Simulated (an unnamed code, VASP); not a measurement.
# Mg2B6Pt in VASP and in the unnamed code

```
CELL_PARAMETERS angstrom
3.03308 1.75115 2.53889
-3.03308 1.75115 2.53889
0.00000 -3.50230 2.53889
ATOMIC_POSITIONS crystal
Mg 0.18556 0.18556 0.18556
Mg 0.81444 0.81444 0.81444
B 0.15524 0.84476 0.50000
B 0.50000 0.15524 0.84476
B 0.84476 0.50000 0.15524
B 0.84476 0.15524 0.50000
B 0.50000 0.84476 0.15524
B 0.15524 0.50000 0.84476
Pt 0.50000 0.50000 0.50000
```

Alike in both runs: task single point; functional PBE; k mesh 6 × 6 × 6; occupations gaussian, width 0.1 eV; no spin polarisation.

|  | VASP | unnamed code |
| --- | --- | --- |
| version | VASP 6.6.1 | unnamed code |
| potentials or method | VASP PAW PBE potentials, release 64 (Mg_sv, B, Pt_sv_GW) | scalar-relativistic, plane waves, PAW |
| plane-wave cutoff (eV) | 840 | 420 |
| valence electrons in the cell | 56 | 56 |

```tsv
	VASP	unnamed code	unnamed code less VASP
gap on the k mesh at the Fermi level (eV)	none	none	-
rms of the force components (eV/Å)	0.227	0.219	-0.0077
```

Atom by atom the forces differ by 0.008 eV/Å (rms over components). A gap of «none» marks a metal or a gap that the smearing closes. With one functional, cell and mesh, what is left measures potentials, basis and numerics.

Spin-orbit coupling is off throughout.

Run times:

- unnamed code: 4.7 s of wall time on 1 thread of an Arm Neoverse V2, started by `dft run input.yaml --threads 1 --pin off --max-ram 2560MiB --backend cpu --events-out ev --progress --plain --runs-dir out`.

Each run was timed once on a shared host, so it is rough. A run may also have computed things that aren't shown. The unnamed code was a development build.
